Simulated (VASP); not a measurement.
Write the native input for VASP 6.6.1 that does the following.

* Task: single point
* Functional: PBE
* Potentials or basis: VASP PAW PBE potentials, release 64 (Ga_d, Sb)
* Cutoff: 500 eV
* k mesh: 8 × 8 × 8
* Occupations: gaussian, width 0.01 eV
* Spin: no spin polarisation
* Dipole correction: no
* Further INCAR settings: ALGO = Normal; EDIFF = 1e-06; NBANDS = 16

The structure of GaSb lies in POSCAR:

```
GaSb
1.0
    0.0000000000      3.1074275940      3.1074275940
    3.1074275940      0.0000000000      3.1074275940
    3.1074275940      3.1074275940      0.0000000000
Ga Sb
1 1
Direct
    0.0000000000      0.0000000000      0.0000000000
    0.2500000000      0.2500000000      0.2500000000
```

One way to write it, as run:

INCAR

```
PREC     = Accurate       # precision mode
ENCUT    = 500            # plane-wave cutoff, eV
EDIFF    = 1E-6           # SCF threshold, eV
ISMEAR   = 0              # smearing method
SIGMA    = 0.01           # smearing width, eV
LREAL    = False          # projectors in reciprocal space
LASPH    = True           # aspherical terms in the spheres
NELM     = 120            # most SCF steps
ALGO     = Normal         # electronic algorithm
ISIF     = 2              # what is computed and relaxed
LWAVE    = False          # write WAVECAR
LCHARG   = True           # write CHGCAR
GGA      = PE             # functional
LELF     = True           # ELF
LVHAR    = True         
NBANDS   = 16             # bands
GGA_COMPAT= False
```

KPOINTS

```
Automatic mesh
0
Gamma
  8 8 8
```

Potentials or basis: VASP PAW PBE potentials, release 64 (Ga_d, Sb).

Run with:

```sh
$ cat potpaw_PBE.64/Ga_d/POTCAR potpaw_PBE.64/Sb/POTCAR > POTCAR
$ mpirun -np 1 vasp_std > vasp.out
```

It gave:

| Property | Result |
| --- | --- |
| Pressure | 0.1 GPa |
| Band gap on the k mesh | zero (filled and empty bands touch) |

Caveat: semilocal functionals underestimate gaps, and a narrow one can read as zero; spin-orbit coupling is left out, which moves the levels of the heavy elements.

It took 58 s on 1 thread of AMD EPYC 7R43 64-Core Processor (Zen 3), on a shared host, peak memory 0.15 GiB.
